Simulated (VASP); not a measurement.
Here is a VASP 6.6.1 calculation.

File INCAR:

```
SYSTEM = LiZr32O64
PREC = Accurate
ENCUT = 650
EDIFF = 1E-6
ISMEAR = -1
SIGMA = 0.01
LREAL = Auto
LASPH = .True.
NELM = 120
ALGO = Normal
ISIF = 2
LWAVE = .False.
LCHARG = .False.
GGA = PE
NELECT = 770.0
NBANDS = 440
GGA_COMPAT = .False.
```

The input KPOINTS:

```
Automatic mesh
0
Gamma
  1 1 1
  0 0 0
```

The input POSCAR:

```
LiZr32O64
1.0
    7.2416182800      7.2416182800      0.0000000000
   -7.2416182800      7.2416182800      0.0000000000
    0.0000000000      0.0000000000     10.5683374900
Zr O Li
32 64 1
Direct
    0.0042202026     -0.0005562121     -0.0005136477
    0.2505850831      0.2461404296     -0.0002528925
    0.0008938667      0.2488330227      0.2518794988
    0.2500773454     -0.0002268026      0.2527085698
   -0.0003925137     -0.0002567700      0.5004108575
    0.2500250400      0.2502089139      0.5003493369
    0.0003534383      0.2496219543      0.7492376216
    0.2503393802     -0.0000073556      0.7472349268
    0.0113465597      0.4993731229     -0.0000922121
    0.2498091755      0.7540009363     -0.0003863216
    0.0008979915      0.7505916713      0.2517837073
    0.2498599945      0.4998263129      0.2505729537
    0.0013010944      0.4994771739      0.4992204799
    0.2500691294      0.7493040622      0.5003888867
    0.0005096961      0.7501723935      0.7487461416
    0.2502014804      0.4998803369      0.7485449870
    0.4964485870      0.0003093565     -0.0003019065
    0.7510085559      0.2382889504      0.0004561776
    0.4991557700      0.2488747397      0.2513340557
    0.7501235505     -0.0004267256      0.2506919757
    0.5005258481     -0.0003063696      0.5003291712
    0.7502648336      0.2482884494      0.4991599961
    0.4999491722      0.2496300613      0.7485768954
    0.7501596510     -0.0001579896      0.7486078237
    0.4886788894      0.5006087705      0.0002998673
    0.7495470933      0.7609542541      0.0001663611
    0.4991558775      0.7505275722      0.2518056754
    0.7499666395      0.4995881688      0.2533492767
    0.4986235888      0.4998808739      0.4991394189
    0.7497433399      0.7509118460      0.4992191546
    0.5000118994      0.7500444401      0.7491680151
    0.7502153547      0.4998516565      0.7425837493
    0.1264381388      0.1231492244      0.1530133824
    0.3832475339      0.3796996303      0.1530531084
    0.1261732419      0.1236978681      0.4044759858
    0.3734290966      0.3750476985      0.4025528627
    0.1246223155      0.3746232407      0.3471028303
    0.3756676037      0.1251347802      0.3467422492
    0.1320306807      0.3735821534      0.0974708825
    0.3774634214      0.1271277812      0.0979245650
    0.1243279880      0.1261149029      0.6539648402
    0.3756003494      0.3743245079      0.6526786827
    0.1233763696      0.1268491249      0.9024463552
    0.3692999188      0.3738714877      0.9023998575
    0.1181491799      0.3793668939      0.8468265059
    0.3741573308      0.1237252911      0.8470938768
    0.1271230449      0.3761886797      0.5971242374
    0.3733915477      0.1230302269      0.5959677016
    0.1158689909      0.6193065221      0.1532481070
    0.3733817264      0.8760410505      0.1529916934
    0.1266955617      0.6243707203      0.4027110709
    0.3741334195      0.8757089490      0.4044423738
    0.1246524814      0.8742401060      0.3468539178
    0.3753159679      0.6247483415      0.3471357392
    0.1223688497      0.8721033022      0.0980166586
    0.3670666332      0.6255822246      0.0975935632
    0.1250669549      0.6257062237      0.6528132978
    0.3763708619      0.8739320599      0.6539301886
    0.1309041516      0.6260719867      0.9025069369
    0.3771978661      0.8730056112      0.9024259789
    0.1265054615      0.8761845008      0.8471146045
    0.3821677903      0.6205873499      0.8469503166
    0.1272105139      0.8768869293      0.5960440532
    0.3735317278      0.6237878460      0.5971761261
    0.6300264638      0.1328811828      0.1531159377
    0.8778509526      0.3702383652      0.1593123953
    0.6256100588      0.1228509974      0.4026052784
    0.8736712200      0.3760406342      0.4061987588
    0.6238355464      0.3732444361      0.3432952066
    0.8752500703      0.1248489434      0.3472247601
    0.6367533203      0.3863931036      0.0852137614
    0.8759005070      0.1165822750      0.0976949745
    0.6246749403      0.1252228858      0.6527200247
    0.8768780041      0.3734353044      0.6543670050
    0.6243048200      0.1189256243      0.9024428651
    0.8656070107      0.3840251073      0.9124629433
    0.6230514323      0.3727169868      0.8387119089
    0.8711072949      0.1314856084      0.8470635035
    0.6270425170      0.3766715760      0.5916590087
    0.8741531184      0.1231669026      0.5972717953
    0.6207401919      0.6275944389      0.1592162366
    0.8695137837      0.8654555173      0.1533637161
    0.6265031010      0.6231227725      0.4061512395
    0.8748195173      0.8762144568      0.4027932738
    0.6250672802      0.8740770991      0.3471250609
    0.8762024152      0.6257311586      0.3434597015
    0.6237761319      0.8816802413      0.0975366998
    0.8622445509      0.6118476345      0.0855593441
    0.6238318230      0.6265348683      0.6543281502
    0.8759899951      0.8746773307      0.6528889545
    0.6346646887      0.6151507955      0.9123840715
    0.8764479112      0.8801746799      0.9025900433
    0.6297040869      0.8677469177      0.8468940919
    0.8776352333      0.6266723963      0.8390973044
    0.6264689579      0.8767201500      0.5971544185
    0.8735555905      0.6232069761      0.5919245195
    0.7497698585      0.4992813421     -0.0040084817
```

Potentials or basis: VASP PAW PBE potentials, release 64 (Zr_sv, O, Li_sv).

Run with:

```console
$ cat potpaw_PBE.64/Zr_sv/POTCAR potpaw_PBE.64/O/POTCAR potpaw_PBE.64/Li_sv/POTCAR > POTCAR
$ mpirun -np 1 vasp_gam > vasp.out
```

Task: Estimate the largest force.

Result: 0.055 eV/Å.

Forces on the atoms (eV/Å):
```
Zr   0.000  0.002 -0.001
Zr   0.002  0.000 -0.002
Zr   0.010 -0.001 -0.014
Zr   0.000  0.000  0.014
Zr  -0.001  0.000 -0.002
Zr  -0.001  0.001 -0.004
Zr  -0.005  0.000  0.008
Zr  -0.001 -0.001 -0.010
Zr  -0.014 -0.017  0.003
Zr   0.002  0.001 -0.004
Zr   0.000  0.001 -0.002
Zr   0.000  0.000  0.001
Zr  -0.003 -0.006  0.000
Zr   0.002  0.000 -0.001
Zr   0.000  0.017  0.004
Zr   0.003  0.003  0.000
Zr  -0.002 -0.002  0.001
Zr  -0.007  0.013 -0.008
Zr   0.002 -0.005 -0.004
Zr   0.001 -0.001  0.000
Zr   0.002 -0.002 -0.005
Zr  -0.005  0.002  0.000
Zr   0.001 -0.015  0.005
Zr   0.002  0.000 -0.003
Zr   0.009  0.016 -0.010
Zr   0.014 -0.018  0.000
Zr  -0.010  0.000 -0.011
Zr  -0.002  0.009 -0.005
Zr   0.006  0.001  0.000
Zr   0.004 -0.004 -0.002
Zr   0.003 -0.001  0.008
Zr  -0.002 -0.008  0.006
O   -0.007 -0.001 -0.025
O   -0.005 -0.002 -0.020
O    0.004  0.001 -0.027
O   -0.001  0.002 -0.026
O    0.002  0.004  0.027
O   -0.002 -0.004  0.029
O    0.003 -0.005  0.033
O    0.000 -0.001  0.033
O    0.006 -0.002 -0.030
O   -0.003 -0.001 -0.025
O    0.002 -0.001 -0.030
O    0.003 -0.004 -0.034
O   -0.001  0.003  0.022
O    0.000  0.006  0.024
O   -0.001 -0.001  0.026
O    0.000 -0.001  0.027
O    0.006  0.001 -0.020
O    0.006  0.000 -0.023
O   -0.002 -0.002 -0.026
O   -0.004  0.000 -0.027
O    0.000  0.005  0.030
O   -0.004 -0.002  0.027
O   -0.001  0.000  0.032
O   -0.003  0.004  0.034
O    0.002  0.001 -0.028
O   -0.004  0.002 -0.028
O    0.000  0.005 -0.034
O    0.000  0.000 -0.032
O   -0.001 -0.006  0.026
O   -0.002 -0.007  0.021
O    0.000 -0.001  0.028
O    0.001 -0.001  0.027
O    0.005 -0.002 -0.016
O   -0.003 -0.004 -0.027
O   -0.001  0.003 -0.027
O    0.006  0.002 -0.019
O   -0.003 -0.006  0.037
O    0.001 -0.002  0.026
O    0.000 -0.025  0.036
O    0.004  0.004  0.030
O    0.002 -0.001 -0.025
O    0.010  0.003 -0.031
O   -0.002 -0.002 -0.035
O    0.029  0.004 -0.047
O    0.001  0.018  0.038
O   -0.002 -0.006  0.023
O    0.000 -0.005  0.026
O   -0.001  0.000  0.026
O    0.002 -0.004 -0.023
O   -0.006  0.000 -0.019
O   -0.005  0.002 -0.020
O    0.000 -0.001 -0.027
O   -0.003  0.003  0.028
O    0.001  0.010  0.036
O   -0.003 -0.004  0.034
O    0.003  0.029  0.022
O   -0.007  0.000 -0.032
O   -0.003  0.002 -0.026
O   -0.026  0.003 -0.046
O    0.000  0.007 -0.036
O    0.000  0.006  0.022
O   -0.001 -0.020  0.037
O   -0.001  0.000  0.026
O    0.001  0.006  0.026
Li  -0.003  0.007  0.007
```

Caveat: the k points lie up to 0.61 Å⁻¹ apart; the cell carries a net charge on a neutralising background, which shifts energy and pressure.

The PBE single point behind this (97 atoms in its input) took 25 min on one MPI rank of Intel Xeon Platinum 8259CL (Skylake/Cascade Lake). The host was shared, so the time is rough.
